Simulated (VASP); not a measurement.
Na: single point with BLYP

The system is Na.

```
Na
1.0
     6.03597    0.00000    0.00000
    -3.01798    5.22730    0.00000
     0.00000    0.00000    3.58623
Na
3
Direct
  0.00000 0.00000 0.00000
  0.33333 0.66667 0.50000
  0.66667 0.33333 0.50000
```

This isn't the form of Na at room conditions, which is bcc.

```
Program             : VASP 6.6.1
Task                : single point
Functional          : BLYP
Potentials or basis : VASP PAW PBE potentials, release 64 (Na_pv)
Cutoff              : 520 eV
k mesh              : 7 × 7 × 10
Occupations         : fermi-dirac, width 0.1 eV
Spin                : no spin polarisation
```

| Quantity | Value |
| --- | --- |
| Pressure | 0.0 GPa |
| Band gap on the k mesh | zero (an odd number of electrons rules out a gap without spin polarisation) |

Stress tensor (GPa, compression positive):
```
-0.07  0.00  0.00
 0.00 -0.07  0.00
 0.00  0.00  0.11
```

Levels at points of the mesh, in eV from the Fermi level:
```tsv
k point	band 7	band 8	band 9	band 10	band 11	band 12	band 13	band 14
(0.00, 0.00, 0.00)	-25.30	-25.30	-25.29	-3.27	1.98	1.98	1.99	1.99
(0.00, 0.00, 0.50)	-25.32	-25.30	-25.30	-0.39	-0.25	4.49	4.49	4.62
```

Run time: 43 s on 1 thread of Intel Xeon 8481C, on a shared host, peak memory 0.26 GiB.

Caveat: the PAW data sets were made with another functional, which shifts forces and pressure a little.
